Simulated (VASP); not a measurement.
A run of VASP 6.6.1 is set up as follows.

The input INCAR:

```
AGGAC = 1.0
AGGAX = 1.0
ALDAC = 0.0
ALDAX = 1.0
ALGO = Normal
EDIFF = 1E-6
ENCUT = 520
GGA = B5
ISIF = 2
ISMEAR = -1
LASPH = T
LCHARG = F
LREAL = F
LWAVE = F
NBANDS = 10
NELM = 60
PREC = Accurate
SIGMA = 0.1
```

The input KPOINTS:

```
k-points
0
Gamma
  18 18 18
```

POSCAR

```
Co
1.0
   -1.4402059652      1.4402059652      1.4402059652
    1.4402059652     -1.4402059652      1.4402059652
    1.4402059652      1.4402059652     -1.4402059652
Co
1
Direct
    0.0000000000      0.0000000000      0.0000000000
```

Potentials or basis: VASP PAW PBE potentials, release 64 (Co).

The run is started by

```sh
$ cat potpaw_PBE.64/Co/POTCAR > POTCAR
$ mpirun -np 1 vasp_std > vasp.out
```

Problem. What does it give for the pressure?

Solution. -13.1 GPa.

Caveat: the PAW data sets were made with another functional, which shifts forces and pressure a little; the run has no spin polarisation. Spin polarisation is off, so any magnetic state and its effect on volume and gap are missing.

Cost: the BLYP single point behind this took 17 s on one MPI rank of Intel Xeon 6975P-C. The host was shared with other jobs.
